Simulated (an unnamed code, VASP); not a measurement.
**Si2W: VASP beside the unnamed code**

```
Si W
1.0
     3.22920    3.22920    0.00000
    -3.22920    3.22920    0.00000
     0.00000    0.00000    7.86791
Si W
8 4
Cartesian
  0.0000 0.0000 2.6320
  -1.6146 1.6146 6.5659
  1.6146 1.6146 6.5659
  0.0000 3.2292 2.6320
  0.0000 0.0000 5.2359
  -1.6146 1.6146 1.3020
  1.6146 1.6146 1.3020
  0.0000 3.2292 5.2359
  0.0000 0.0000 0.0000
  -1.6146 1.6146 3.9340
  1.6146 1.6146 3.9340
  0.0000 3.2292 0.0000
```

Alike in both runs: task single point; functional PBE; k mesh 4 × 4 × 3; occupations methfessel-paxton of order 1, width 0.1 eV; no spin polarisation.

|  | VASP | unnamed code |
| --- | --- | --- |
| version | VASP 6.6.1 | unnamed code |
| potentials or method | VASP PAW PBE potentials, release 64 (Si, W_sv) | plane-wave PAW DFT |
| plane-wave cutoff (eV) | 520 | 420 |
| valence electrons in the cell | 88 | 88 |

VASP gave:

- rms of the force components (eV/Å): 0.015

Task: Estimate the unnamed code's values.

Result: rms of the force components (eV/Å): 0.014.

Atom by atom the forces differ by 0.001 eV/Å (rms over components). With one functional, cell and mesh, what is left measures potentials, basis and numerics.

Neither program's run includes spin-orbit coupling.

How long it took:

|  | VASP | unnamed code |
| --- | --- | --- |
| wall time | not given | 1.9 s |
| run on | 1 core | 2 threads |
| processor | AMD EPYC 7R13 (Zen 3) | AMD EPYC 7R13 (Zen 3) |
| launch command | `mpirun -np 1 vasp_std > vasp.out` | `dft run input.yaml --threads 2 --pin off --max-ram 20725MiB --backend cpu --events-out ev --progress --plain --runs-dir out` |

Each run was timed once on a host shared with other jobs, which can slow it. A run may also have computed things that aren't shown. The unnamed code was a development build. These times show the scale of the cost.
